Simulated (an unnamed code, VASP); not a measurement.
## One calculation of AlGa3N4, two programs

```
Al Ga N
1.0
     4.47169    0.00000    0.00000
     0.00000    4.47169    0.00000
     0.00000    0.00000    4.47169
Al Ga N
1 3 4
Direct
  0.00000 0.00000 0.00000
  0.50000 0.50000 0.98882
  0.50000 0.00000 0.50000
  0.00000 0.50000 0.50000
  0.75571 0.75571 0.24429
  0.75571 0.24429 0.75571
  0.24429 0.75571 0.75571
  0.24429 0.24429 0.24429
```

Alike in both runs: task single point; functional LDA; k mesh 6 × 6 × 6; occupations gaussian, width 0.05 eV; no spin polarisation.

|  | VASP | unnamed code |
| --- | --- | --- |
| version | VASP 6.6.1 | unnamed code |
| potentials or method | VASP PAW LDA potentials, release 64 (Al, Ga_d, N) | scalar-relativistic, plane waves, PAW |
| plane-wave cutoff (eV) | 520 | 420 |
| valence electrons in the cell | 62 | 62 |

The unnamed code gave:

| Property | Result |
| --- | --- |
| gap on the k mesh at the Fermi level (eV) | 2.32 |
| least direct gap on the mesh (eV) | 2.32 |
| pressure (GPa) | -5.7 |
| traceless stress, the component that is largest in VASP (GPa) | -0.61 |
| rms of the force components (eV/Å) | 0.212 |

Task: Estimate VASP's values.

Result: gap on the k mesh at the Fermi level (eV): 2.33; least direct gap on the mesh (eV): 2.33; pressure (GPa): -4.8; traceless stress, the component that is largest in VASP (GPa): -0.64; rms of the force components (eV/Å): 0.212.

LDA's correlation is that of Perdew and Zunger in VASP and of Perdew and Wang (1992) in the unnamed code. Atom by atom the forces differ by 0.011 eV/Å (rms over components).

How long it took:

|  | VASP | unnamed code |
| --- | --- | --- |
| wall time | not given | 16 s |
| run on | 1 core | 2 threads |
| processor | Intel Xeon Platinum 8488C (Sapphire Rapids) | AMD EPYC 7R43 (Zen 3) |
| launch command | `mpirun -np 1 vasp_std > vasp.out` | `dft run input.yaml --threads 2 --pin off --max-ram 5120MiB --backend cpu --events-out ev --progress --plain --runs-dir out` |

Each run was timed once on a shared host, so it is rough. A run may also have computed things that aren't shown. The unnamed code was a development build.
